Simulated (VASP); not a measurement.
# C in VASP: notebook, part 2 of 2

VASP 6.6.1. Earlier steps stand in the parts before.

## Step 3: Relaxation of cell and atoms, r2SCAN, target pressure 4 GPa, at which the enthalpy is minimised

POSCAR

```
C
1.0
    2.4561701600      0.0000000000      0.0000000000
   -1.2280850800      2.1271057600      0.0000000000
    0.0000000000      0.0000000000      8.5238033600
C
2
Direct
    0.3333333300      0.6666666682      0.0000000000
    0.6666666700      0.3333333318      0.0000000000
```

INCAR.step1

```
SYSTEM = C
PREC = Accurate
ENCUT = 600
ISMEAR = 1
SIGMA = 0.15
LREAL = .False.
LASPH = .True.
NELM = 80
GGA = PE
ALGO = Normal
EDIFF = 1E-4
LWAVE = .True.
LCHARG = .False.
```

INCAR.step2

```
SYSTEM = C
PREC = Accurate
ENCUT = 600
EDIFF = 1E-6
ISMEAR = 1
SIGMA = 0.15
LREAL = .False.
LASPH = .True.
NELM = 80
ALGO = Normal
ISIF = 3
LWAVE = .False.
LCHARG = .False.
METAGGA = R2SCAN
LMIXTAU = .True.
IBRION = 2
NSW = 80
EDIFFG = -0.005
PSTRESS = 40.0
ISTART = 1
```

KPOINTS

```
regular mesh
0
Gamma
  15 15 4
  0 0 0
```

Potentials or basis: VASP PAW PBE potentials, release 64 (C).

Launch:

```sh
> cat potpaw_PBE.64/C/POTCAR > POTCAR
> cp INCAR.step1 INCAR
> mpirun -np 1 vasp_std > vasp.out
> cp INCAR.step2 INCAR
> mpirun -np 1 vasp_std > vasp.out
```

OUTCAR:

```text
SYSTEM = C
   PREC = Accurate
   ENCUT = 600
   EDIFF = 1E-6
   ISMEAR = 1
   LREAL = .False.
   LASPH = .True.
   NELM = 80
   ISIF = 3
   METAGGA = R2SCAN
   IBRION = 2
   NSW = 80
   EDIFFG = -0.005
   PSTRESS = 40.0
   ISTART = 1

 ion  position               nearest neighbor table
   1  0.333  0.667  0.000-   2 1.42   2 1.42   2 1.42
   2  0.667  0.333  0.000-   1 1.42   1 1.42   1 1.42

  LATTYP: Found a hexagonal cell.
 ALAT       =     2.4561701600
 C/A-ratio  =     3.4703635354

  Lattice vectors:

 A1 = (   2.4561701600,   0.0000000000,   0.0000000000)
 A2 = (  -1.2280850800,   2.1271057600,   0.0000000000)
 A3 = (   0.0000000000,   0.0000000000,   8.5238033600)

Analysis of symmetry for initial positions (statically):
=====================================================================
 Subroutine PRICEL returns:
 Original cell was already a primitive cell.

 Routine SETGRP: Setting up the symmetry group for a
 hexagonal supercell.

 Subroutine GETGRP returns: Found 24 space group operations
 (whereof 24 operations were pure point group operations)
 out of a pool of 24 trial point group operations.

The static configuration has the point symmetry D_6h.

Analysis of symmetry for dynamics (positions and initial velocities):
=====================================================================
 Subroutine PRICEL returns:
 Original cell was already a primitive cell.

 Routine SETGRP: Setting up the symmetry group for a
 hexagonal supercell.

 Subroutine GETGRP returns: Found 24 space group operations
 (whereof 24 operations were pure point group operations)
 out of a pool of 24 trial point group operations.

The dynamic configuration has the point symmetry D_6h.

 Subroutine INISYM returns: Found 24 space group operations
 (whereof 24 operations are pure point group operations),
 and found     1 'primitive' translations

[... 108 lines left out ...]
   EFERMI =   0.00;   METHOD = LEGACY
   ISMEAR =     1;   SIGMA  =   0.15  broadening in eV -4-tet -1-fermi 0-gaus
   EFERMI_NEDOS =   21; number of points for ismear=-14 and -15
   IALGO  =     38    algorithm
   IMIX   =      4    mixing-type and parameters
     AMIX     =   0.40;   BMIX     =  1.00
     AMIX_MAG =   1.60;   BMIX_MAG =  1.00
  volume/ion in A,a.u.               =      22.27       150.26
  Fermi-wavevector in a.u.,A,eV,Ry     =   0.923729  1.745594 11.609511  0.853275
  Thomas-Fermi vector in A             =   2.049397
   LORBIT       =      0    0 simple, 1 ext, 2 COOP (PROOUT), +10 PAW based schemes
   METAGGA = R2SCAN    functional components
   LHFCALC =     F    Hartree Fock is set to
   AEXX    =    0.0000 exact exchange contribution
   IVDW    =     0    specifies the selected vdW correction
   LEPSILON=     F    determine dielectric tensor
   LRPA    =     F    only Hartree local field effects (RPA)
 conjugate gradient relaxation of ions
 non-spin polarized calculation
 Methfessel and Paxton  Order N= 1 SIGMA  =   0.15
  energy-cutoff  :      600.00
  volume of cell :       44.53
 maximum number of plane-waves:      1512
 NGX is ok and might be reduce to    20

--------------------------------------- Ionic step        1  -------------------------------------------

 number of electron       7.9999999 magnetization

 Free energy of the ion-electron system (eV)
  ---------------------------------------------------
  ext. energy  EPLUGINS =         0.00000000
  ---------------------------------------------------
  free energy    TOTEN  =       -19.84613122 eV

  energy without entropy =      -19.84537897  energy(sigma->0) =      -19.84588047

------------------------ aborting loop because EDIFF is reached ----------------------------------------

  FORCE on cell =-STRESS in cart. coord.  units (eV):
  Direction    XX          YY          ZZ          XY          YZ          ZX
  --------------------------------------------------------------------------------------
  -------------------------------------------------------------------------------------
  Total        0.0381607      0.0381607     -0.0481887      0.0000000     -0.0000000      0.0000000
  in kB        1.3729218      1.3729218     -1.7337039      0.0000000     -0.0000000      0.0000000
  external PRESSURE =     -39.6626201 kB  Pullay stress =      40.0000000 kB
[... 907 lines left out ...]
 k-point    24 :       0.4000    0.2000    0.0000
  band No.  band energies     occupation
      1     -13.0959      2.00000
      2     -11.9938      2.00000
      3      -7.8583      2.00000
      4       0.0414      2.00000
      5       4.5048     -0.00000
      6      13.2744      0.00000
      7      13.4656      0.00000
      8      13.6476      0.00000

 [... further k-points ...]

[... ionic steps 4 to 18 ...]

--------------------------------------- Ionic step       19  -------------------------------------------

 number of electron       7.9999999 magnetization

------------------------ aborting loop because EDIFF is reached ----------------------------------------
[... 71 lines left out ...]
--------------------------------------- Ionic step       21  -------------------------------------------

 number of electron       7.9999999 magnetization

 Free energy of the ion-electron system (eV)
  ---------------------------------------------------
  ext. energy  EPLUGINS =         0.00000000
  ---------------------------------------------------
  free energy    TOTEN  =       -19.86837596 eV

  energy without entropy =      -19.86800349  energy(sigma->0) =      -19.86825180

 E-fermi :   4.6854     XC(G=0): -11.0949

 val. band max:        4.2679658926   @ k =   0.3333   0.2667   0.0000
 cond. band min:       4.6855217775   @ k =   0.3333   0.3333   0.2500
 fundamental gap:      0.4175558848
 Fermi energy:         4.6854449568
[... 297 lines left out ...]
  energy  without entropy=      -19.8680034913  energy(sigma->0) =      -19.86825180

  enthalpy is  TOTEN    =       -19.4299733951 eV   P V=        0.4384025628

 reached required accuracy - stopping structural energy minimisation
```

OSZICAR.step1:

```text
N       E                     dE             d eps       ncg     rms          rms(c)
DAV:   1     0.338080331628E+02    0.33808E+02   -0.40492E+03  1320   0.892E+02
DAV:   2    -0.178832311020E+02   -0.51691E+02   -0.47592E+02  1824   0.143E+02
DAV:   3    -0.197562273038E+02   -0.18730E+01   -0.18724E+01  1752   0.365E+01
DAV:   4    -0.197688631609E+02   -0.12636E-01   -0.12636E-01  2072   0.311E+00
DAV:   5    -0.197689012286E+02   -0.38068E-04   -0.38068E-04  1856   0.130E-01    0.638E+00
DAV:   6    -0.188263982331E+02    0.94250E+00   -0.91848E-01  1680   0.692E+00    0.375E+00
DAV:   7    -0.184595973631E+02    0.36680E+00   -0.11726E+00  1504   0.766E+00    0.973E-01
DAV:   8    -0.184504977457E+02    0.90996E-02   -0.12061E-02  1632   0.103E+00    0.104E-01
DAV:   9    -0.184485584442E+02    0.19393E-02   -0.16203E-03  1800   0.235E-01    0.943E-02
DAV:  10    -0.184484364278E+02    0.12202E-03   -0.36107E-03  1416   0.298E-01    0.461E-02
DAV:  11    -0.184498187024E+02   -0.13823E-02   -0.12856E-04  1496   0.906E-02    0.459E-02
DAV:  12    -0.184500115643E+02   -0.19286E-03   -0.27256E-05  1536   0.473E-02    0.792E-03
DAV:  13    -0.184500779447E+02   -0.66380E-04   -0.67199E-06  1448   0.192E-02
   1 F= -.18450078E+02 E0= -.18449827E+02  d E =-.752252E-03
```

It took 62 min on 1 thread of Intel Xeon 8259CL, shared host; peak memory 0.19 GiB.

Results:

```
Free energy                                                : -19.8684 eV
Relaxed volume                                             : 8.78 Å³/atom
Relaxed cell                                               : a = 2.448 Å, b = 2.448 Å, c = 3.384 Å, α = 90.00°, β = 90.00°, γ = 120.00°
Space group after relaxing (to 0.1 Å)                      : P6/mmm (No. 191)
Energy change on relaxing (the run minimises the enthalpy) : -11.1 meV/atom
Ionic steps                                                : 21
Band gap on the k mesh                                     : zero (bands 4 and 5 overlap by 1.35 eV)
```

The path:
| step | energy change (eV) | largest force (eV/Å) | pressure (GPa) | volume (Å³) |
| --- | --- | --- | --- | --- |
| 1 | 0.0000 | 0.0000 | 0.03 | 44.53 |
| 2 | 0.1008 | 0.0000 | 10.18 | 41.07 |
| 3 | 0.0185 | 0.0000 | 4.07 | 43.01 |
| 4 | 0.0148 | 0.0000 | 4.03 | 41.44 |
| 5 | 0.0045 | 0.0000 | 3.93 | 36.73 |
| 6 | -0.0099 | 0.0000 | 3.71 | 27.21 |
| 7 | 8.6333 | 0.0000 | 351.75 | 7.86 |
| 8 | -0.0108 | 0.0000 | 3.69 | 26.73 |
| 9 | -0.0164 | 0.0000 | 4.37 | 17.35 |
| 10 | -0.0347 | 0.0000 | 3.68 | 18.35 |
| 11 | -0.0354 | 0.0000 | -2.08 | 18.61 |
| 12 | -0.0353 | 0.0000 | 3.22 | 18.37 |
| 13 | -0.0348 | 0.0000 | 3.16 | 18.31 |
| 14 | -0.0327 | 0.0000 | 3.14 | 18.12 |
| 15 | -0.0267 | 0.0000 | 3.09 | 17.76 |
| 16 | -0.0038 | 0.0000 | 3.24 | 17.03 |
| 17 | -0.0237 | 0.0000 | 3.08 | 17.62 |
| 18 | -0.0136 | 0.0000 | 8.04 | 17.33 |
| 19 | -0.0224 | 0.0000 | 4.01 | 17.57 |
| 20 | -0.0225 | 0.0000 | 3.99 | 17.57 |
| 21 | -0.0222 | 0.0000 | 4.02 | 17.56 |

Final structure:
```cif
data_structure
_symmetry_space_group_name_H-M 'P 1'
_symmetry_Int_Tables_number 1
_cell_length_a 2.4477
_cell_length_b 2.4477
_cell_length_c 3.3843
_cell_angle_alpha 90.000
_cell_angle_beta 90.000
_cell_angle_gamma 120.000
_cell_volume 17.56
loop_
_atom_site_label
_atom_site_type_symbol
_atom_site_fract_x
_atom_site_fract_y
_atom_site_fract_z
_atom_site_occupancy
C1 C 0.33333 0.66667 0.00000 1
C2 C 0.66667 0.33333 0.00000 1
```

Levels at points of the mesh, in eV from the Fermi level:
| k point | band 1 | band 2 | band 3 | band 4 | band 5 | band 6 | band 7 | band 8 |
| --- | --- | --- | --- | --- | --- | --- | --- | --- |
| (0.00, 0.00, 0.00) | -21.05 | -7.15 | -3.20 | -3.20 | 4.31 | 8.77 | 8.77 | 13.31 |
| (0.00, 0.00, 0.50) | -20.77 | -9.09 | -3.17 | -3.17 | 8.87 | 8.87 | 10.84 | 12.44 |

Caveat: the cell is relaxed towards a set pressure, so the run minimises the enthalpy, not the energy; the volume moved by over 15 % at a fixed basis, so the end points are rough; there is no dipole correction, which matters where the two faces differ; the relaxation moved the vacuum too, so the length across it says nothing of the material; the PAW data sets were made with another functional, which shifts forces and pressure a little.

The gap in the log of VASP goes by the Fermi energy; the results here count the filled bands.